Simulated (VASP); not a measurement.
# Lu (Fm-3m) in VASP: further runs, part 2 of 2

VASP 6.6.1. Earlier steps stand in the parts before.

## 5. Single point, r2SCAN

This run uses another cell than the first one, of 21.65 Å³/atom.

POSCAR

```
Lu
1.0
    0.0000000000      2.2122728317      2.2122728317
    2.2122728317      0.0000000000      2.2122728317
    2.2122728317      2.2122728317      0.0000000000
Lu
1
Direct
    0.0000000000      0.0000000000      0.0000000000
```

INCAR.step1

```
SYSTEM = Lu
ALGO     = Normal         ! electronic algorithm
EDIFF    = 1E-5           ! SCF threshold, eV
ENCUT    = 660            ! plane-wave cutoff, eV
GGA      = PE             ! functional
GGA_COMPAT= .FALSE.      
ISMEAR   = 1              ! smearing method
LASPH    = .TRUE.         ! aspherical terms in the spheres
LCHARG   = .FALSE.        ! write CHGCAR
LREAL    = .FALSE.        ! projectors in reciprocal space
LWAVE    = .TRUE.         ! write WAVECAR
NBANDS   = 18             ! bands
NELM     = 120            ! most SCF steps
PREC     = Accurate       ! precision mode
SIGMA    = 0.05           ! smearing width, eV
```

INCAR.step2

```
SYSTEM = Lu
ALGO     = Normal         ! electronic algorithm
EDIFF    = 1E-6           ! SCF threshold, eV
ENCUT    = 660            ! plane-wave cutoff, eV
GGA_COMPAT= .FALSE.      
ISIF     = 2              ! what is computed and relaxed
ISMEAR   = 1              ! smearing method
ISTART   = 1            
LASPH    = .TRUE.         ! aspherical terms in the spheres
LCHARG   = .TRUE.         ! write CHGCAR
LELF     = .TRUE.         ! ELF
LMIXTAU  = .TRUE.       
LREAL    = .FALSE.        ! projectors in reciprocal space
LVHAR    = .TRUE.       
LWAVE    = .FALSE.        ! write WAVECAR
METAGGA  = R2SCAN         ! meta-GGA
NBANDS   = 18             ! bands
NELM     = 120            ! most SCF steps
PREC     = Accurate       ! precision mode
SIGMA    = 0.05           ! smearing width, eV
```

KPOINTS

```
k-points
0
G
  8 8 8
  0 0 0
```

Potentials or basis: VASP PAW PBE potentials, release 64 (Lu).

Run with:

```
cat potpaw_PBE.64/Lu/POTCAR > POTCAR
cp INCAR.step1 INCAR
mpirun -np 1 vasp_std > vasp.out
cp INCAR.step2 INCAR
mpirun -np 1 vasp_std > vasp.out
```

OUTCAR:

```text
SYSTEM = Lu
   EDIFF = 1E-6
   ENCUT = 660
   ISIF = 2
   ISMEAR = 1
   ISTART = 1
   LASPH = .TRUE.
   LREAL = .FALSE.
   METAGGA = R2SCAN
   NELM = 120
   PREC = Accurate

 ion  position               nearest neighbor table
   1  0.000  0.000  0.000-

  LATTYP: Found a face centered cubic cell.
 ALAT       =     4.4245456634

  Lattice vectors:

 A1 = (   0.0000000000,   2.2122728317,   2.2122728317)
 A2 = (   2.2122728317,   0.0000000000,   2.2122728317)
 A3 = (   2.2122728317,   2.2122728317,   0.0000000000)

Analysis of symmetry for initial positions (statically):
=====================================================================
 Subroutine PRICEL returns:
 Original cell was already a primitive cell.

 Routine SETGRP: Setting up the symmetry group for a
 face centered cubic supercell.

 Subroutine GETGRP returns: Found 48 space group operations
 (whereof 48 operations were pure point group operations)
 out of a pool of 48 trial point group operations.

The static configuration has the point symmetry O_h .

Analysis of symmetry for dynamics (positions and initial velocities):
=====================================================================
 Subroutine PRICEL returns:
 Original cell was already a primitive cell.

 Routine SETGRP: Setting up the symmetry group for a
 face centered cubic supercell.

 Subroutine GETGRP returns: Found 48 space group operations
 (whereof 48 operations were pure point group operations)
 out of a pool of 48 trial point group operations.

The dynamic configuration has the point symmetry O_h .

 Subroutine INISYM returns: Found 48 space group operations
 (whereof 48 operations are pure point group operations),
 and found     1 'primitive' translations

----------------------------------------------------------------------------------------

                                     Primitive cell

  volume of cell :      21.6544

  direct lattice vectors                    reciprocal lattice vectors
     0.000000000  2.212272832  2.212272832    -0.226011906  0.226011906  0.226011906
     2.212272832  0.000000000  2.212272832     0.226011906 -0.226011906  0.226011906
     2.212272832  2.212272832  0.000000000     0.226011906  0.226011906 -0.226011906

  length of vectors
     3.128626242  3.128626242  3.128626242     0.391464105  0.391464105  0.391464105

  position of ions in fractional coordinates (direct lattice)
     0.000000000  0.000000000  0.000000000

  ion indices of the primitive-cell ions
   primitive index   ion index
                 1           1

----------------------------------------------------------------------------------------

 KPOINTS: k-points

Automatic generation of k-mesh.
 Grid dimensions read from file:
 generate k-points for:    8    8    8

 Generating k-lattice:

  Cartesian coordinates                     Fractional coordinates (reciprocal lattice)
    -0.028251488  0.028251488  0.028251488     0.125000000  0.000000000  0.000000000
     0.028251488 -0.028251488  0.028251488     0.000000000  0.125000000  0.000000000
     0.028251488  0.028251488 -0.028251488     0.000000000  0.000000000  0.125000000

  Length of vectors
     0.048933013  0.048933013  0.048933013

  Shift w.r.t. Gamma in fractional coordinates (k-lattice)
     0.000000000  0.000000000  0.000000000

 Subroutine IBZKPT returns following result:
 ===========================================

 Found     29 irreducible k-points:

 Following reciprocal coordinates:
            Coordinates               Weight
  0.000000  0.000000  0.000000      1.000000
  0.125000  0.000000  0.000000      8.000000
  0.250000  0.000000  0.000000      8.000000
  0.375000  0.000000  0.000000      8.000000
  0.500000  0.000000  0.000000      4.000000
  0.125000  0.125000  0.000000      6.000000
[... 16 lines left out ...]
  0.500000  0.250000  0.125000     48.000000
 -0.375000  0.250000  0.125000     24.000000
 [... further k-points ...]
   k-points           NKPTS =     29   k-points in BZ     NKDIM =     29   number of bands    NBANDS=     18
   number of dos      NEDOS =    301   number of ions     NIONS =      1
   total plane-waves  NPLWV =  21952
   dimension x,y,z NGX =    28 NGY =   28 NGZ =   28
   dimension x,y,z NGXF=    56 NGYF=   56 NGZF=   56
   ions per type =               1
   NGX,Y,Z   is equivalent  to a cutoff of  14.88, 14.88, 14.88 a.u.
   NGXF,Y,Z  is equivalent  to a cutoff of  29.76, 29.76, 29.76 a.u.
 SYSTEM =  Lu
   PREC   = accura    normal or accurate (medium, high low for compatibility)
   ISTART =      1    job   : 0-new  1-cont  2-samecut
   ICHARG =      0    charge: 1-file 2-atom 10-const
   ISPIN  =      1    spin polarized calculation?
   LNONCOLLINEAR =      F non collinear calculations
   LSORBIT =      F    spin-orbit coupling
   LASPH  =      T    aspherical Exc in radial PAW
   ENCUT  =  660.0 eV  48.51 Ry    6.96 a.u.   6.55  6.55  6.55*2*pi/ulx,y,z
   NELM   =    120;   NELMIN=  2; NELMDL=  0     # of ELM steps
   EDIFF  = 0.1E-05   stopping-criterion for ELM
   LREAL  =      F    real-space projection
[... 7 lines left out ...]
   TEBEG  =    0.0;   TEEND  =   0.0 temperature during run
   PSTRESS=    0.0 pullay stress
   NELECT =      25.0000    total number of electrons
   NUPDOWN=      -1.0000    fix difference up-down
   EMIN   =  10.00;   EMAX   =-10.00  energy-range for DOS
   EFERMI =   0.00;   METHOD = LEGACY
   ISMEAR =     1;   SIGMA  =   0.05  broadening in eV -4-tet -1-fermi 0-gaus
   EFERMI_NEDOS =   21; number of points for ismear=-14 and -15
   IALGO  =     38    algorithm
   IMIX   =      4    mixing-type and parameters
     AMIX     =   0.40;   BMIX     =  1.00
     AMIX_MAG =   1.60;   BMIX_MAG =  1.00
  volume/ion in A,a.u.               =      21.65       146.13
  Fermi-wavevector in a.u.,A,eV,Ry     =   1.717405  3.245426 40.130128  2.949481
  Thomas-Fermi vector in A             =   2.794411
   LORBIT       =      0    0 simple, 1 ext, 2 COOP (PROOUT), +10 PAW based schemes
   METAGGA = R2SCAN    functional components
   LHFCALC =     F    Hartree Fock is set to
   AEXX    =    0.0000 exact exchange contribution
   IVDW    =     0    specifies the selected vdW correction
   LEPSILON=     F    determine dielectric tensor
   LRPA    =     F    only Hartree local field effects (RPA)
 non-spin polarized calculation
 Methfessel and Paxton  Order N= 1 SIGMA  =   0.05
  energy-cutoff  :      660.00
  volume of cell :       21.65
 maximum number of plane-waves:       869
 NGX is ok and might be reduce to    28

 number of electron      25.0000001 magnetization

 Free energy of the ion-electron system (eV)
  ---------------------------------------------------
  ext. energy  EPLUGINS =         0.00000000
  ---------------------------------------------------
  free energy    TOTEN  =       -37.61037641 eV

  energy without entropy =      -37.60984312  energy(sigma->0) =      -37.61019864

 E-fermi :   3.5370     XC(G=0): -13.3076

 val. band max:        3.2310394312   @ k =  -0.3750   0.2500   0.1250
 cond. band min:       3.5602042336   @ k =   0.5000   0.2500   0.1250
 fundamental gap:      0.3291648024
 Fermi energy:         3.5369984618

 k-point     1 :       0.0000    0.0000    0.0000
  band No.  band energies     occupation
      1     -53.9263      2.00000
      2     -23.3804      2.00000
      3     -23.3804      2.00000
      4     -23.3804      2.00000
      5      -3.5315      2.00000
      6      -1.4462      2.00000
[... 10 lines left out ...]
     17       9.7030      0.00000
     18      15.4564      0.00000

 k-point     2 :       0.1250    0.0000    0.0000
  band No.  band energies     occupation
      1     -53.9089      2.00000
      2     -23.5901      2.00000
      3     -23.4046      2.00000
      4     -23.4046      2.00000
      5      -2.9109      2.00000
      6      -1.4309      2.00000
[... 10 lines left out ...]
     17       9.3714      0.00000
     18      16.7028      0.00000

 k-point     3 :       0.2500    0.0000    0.0000
  band No.  band energies     occupation
      1     -53.8668      2.00000
      2     -24.0688      2.00000
      3     -23.4626      2.00000
      4     -23.4626      2.00000
      5      -1.4451      2.00000
      6      -1.3619      2.00000
[... 412 lines left out ...]
 k-point    23 :       0.5000    0.2500    0.1250
  band No.  band energies     occupation
      1     -53.8014      2.00000
      2     -24.4110      2.00000
      3     -23.8498      2.00000
      4     -23.6136      2.00000
      5      -1.3622      2.00000
      6      -1.3329      2.00000
[... 10 lines left out ...]
     17      13.1842      0.00000
     18      16.0960      0.00000

 k-point    24 :      -0.3750    0.2500    0.1250
  band No.  band energies     occupation
      1     -53.7872      2.00000
      2     -24.5094      2.00000
      3     -23.8954      2.00000
      4     -23.6528      2.00000
      5      -1.3678      2.00000
      6      -1.3452      2.00000
[... 10 lines left out ...]
     17      13.5165      0.00000
     18      14.5477      0.00000

 [... further k-points ...]
[... 5 lines left out ...]
  --------------------------------------------------------------------------------------
  -------------------------------------------------------------------------------------
  Total        2.8407792      2.8407792      2.8407792      0.0000000     -0.0000000     -0.0000000
  in kB      210.1851433    210.1851433    210.1851433      0.0000000     -0.0000000     -0.0000000
  external PRESSURE =     210.1851433 kB  Pullay stress =       0.0000000 kB

 VOLUME and BASIS-vectors are now :
 -----------------------------------------------------------------------------
  energy-cutoff  :      660.00
  volume of cell :       21.65
      direct lattice vectors                 reciprocal lattice vectors
     0.000000000  2.212272832  2.212272832    -0.226011906  0.226011906  0.226011906
     2.212272832  0.000000000  2.212272832     0.226011906 -0.226011906  0.226011906
     2.212272832  2.212272832  0.000000000     0.226011906  0.226011906 -0.226011906

 POSITION                                       TOTAL-FORCE (eV/Angst)
 -----------------------------------------------------------------------------------
      0.00000      0.00000      0.00000        -0.000000      0.000000     -0.000000
 -----------------------------------------------------------------------------------
    total drift:                               -0.000000     -0.000000     -0.000000

  FREE ENERGIE OF THE ION-ELECTRON SYSTEM (eV)
  ---------------------------------------------------
  free  energy   TOTEN  =       -37.6103764075 eV

  energy  without entropy=      -37.6098431151  energy(sigma->0) =      -37.61019864
```

It took 61 s on 1 thread of Intel Xeon 8481C, shared host; peak memory 0.19 GiB.

What came out:

| Item | Value |
| --- | --- |
| Free energy | -37.6104 eV |
| Pressure | 21.0 GPa |
| Band gap on the k mesh | zero (an odd number of electrons rules out a gap without spin polarisation) |

Caveat: the cell stands under pressure; the PAW data sets were made with another functional, which shifts forces and pressure a little; spin-orbit coupling is left out, which moves the levels of the heavy elements.

## 6. Relaxation of cell and atoms, r2SCAN

This run uses another cell than the first one, of 29.41 Å³/atom.

POSCAR

```
Lu
1.0
    0.0000000000      2.4500000000      2.4500000000
    2.4500000000      0.0000000000      2.4500000000
    2.4500000000      2.4500000000      0.0000000000
Lu
1
Direct
    0.0000000000      0.0000000000      0.0000000000
```

INCAR.step1

```
ALGO = Normal ; EDIFF = 1E-5
EDIFFG = -0.005 ; ENCUT = 660
GGA = PE ; GGA_COMPAT = False
IBRION = 2 ; ISIF = 3
ISMEAR = 1 ; LASPH = True
LCHARG = False ; LREAL = False
LWAVE = True ; NELM = 120
NELMIN = 4 ; NSW = 100
PREC = Accurate ; SIGMA = 0.05
```

INCAR.step2

```
ALGO = Normal ; EDIFF = 1E-7
EDIFFG = -0.02 ; ENCUT = 660
GGA_COMPAT = False ; IBRION = 2
ISIF = 3 ; ISMEAR = 1
ISTART = 1 ; LASPH = True
LCHARG = False ; LMIXTAU = True
LREAL = False ; LWAVE = False
METAGGA = R2SCAN ; NELM = 120
NELMIN = 4 ; NSW = 80
PREC = Accurate ; SIGMA = 0.05
```

KPOINTS

```
k-points
0
Gamma
  8 8 8
```

Potentials or basis: VASP PAW PBE potentials, release 64 (Lu).

Run with:

```
cat potpaw_PBE.64/Lu/POTCAR > POTCAR
cp INCAR.step1 INCAR
mpirun -np 1 vasp_std > vasp.out
cp INCAR.step2 INCAR
mpirun -np 1 vasp_std > vasp.out
```

It took 7.9 min on 1 thread of Intel Xeon 8481C, shared host; peak memory 0.2 GiB.

Results (log left out):

```
Free energy                           : -37.9962 eV
Relaxed volume                        : 29.24 Å³/atom
Relaxed cell                          : a = 3.458 Å, b = 3.458 Å, c = 3.458 Å, α = 60.00°, β = 60.00°, γ = 60.00°
Space group after relaxing (to 0.1 Å) : Fm-3m (No. 225)
Ionic steps                           : 2
Pressure after relaxing               : 0.1 GPa
Band gap on the k mesh                : zero (an odd number of electrons rules out a gap without spin polarisation)
```

Final structure:
```
CELL_PARAMETERS angstrom
0.00000 2.44533 2.44533
2.44533 0.00000 2.44533
2.44533 2.44533 0.00000
ATOMIC_POSITIONS crystal
Lu 0.00000 0.00000 0.00000
```

Levels at points of the mesh, in eV from the Fermi level:
```tsv
k point	band 10	band 11	band 12	band 13	band 14	band 15
(0.00, 0.00, 0.00)	-5.13	-5.13	-5.13	2.49	2.49	2.49
(0.50, 0.00, 0.00)	-5.15	-5.13	-2.63	0.12	2.26	2.26
(0.50, 0.50, 0.00)	-5.16	-5.16	-2.09	-0.79	1.82	6.77
```

Caveat: the PAW data sets were made with another functional, which shifts forces and pressure a little; spin-orbit coupling is left out, which moves the levels of the heavy elements.

## 7. The runs side by side

```tsv
task	cell	gap on the mesh (eV)	pressure (GPa)
single point	a = 3.455 Å, angles 60.0°, 1 atom	none	0.2
single point	a = 3.321 Å, angles 60.0°, 1 atom	none	5.5
single point	a = 3.244 Å, angles 60.0°, 1 atom	none	10.7
single point	a = 3.129 Å, angles 60.0°, 1 atom	none	21.0
relaxation of cell and atoms	relaxed from a = 3.465 Å, angles 60.0°, 1 atom	none	0.1
```

Alike in all rows: level r2SCAN; potentials or basis VASP PAW PBE potentials, release 64 (Lu); no spin polarisation; k mesh 8 × 8 × 8; cutoff (eV) 660; smearing methfessel-paxton 0.05 eV.

Caveats: the PAW data sets were made with another functional, which shifts forces and pressure a little; spin-orbit coupling is left out, which moves the levels of the heavy elements; the cell stands under pressure (at least some runs).

Total energies depend on the potentials used, so only differences within one code and one set of settings carry meaning.

The gap in the log of VASP goes by the Fermi energy; the results here count the filled bands.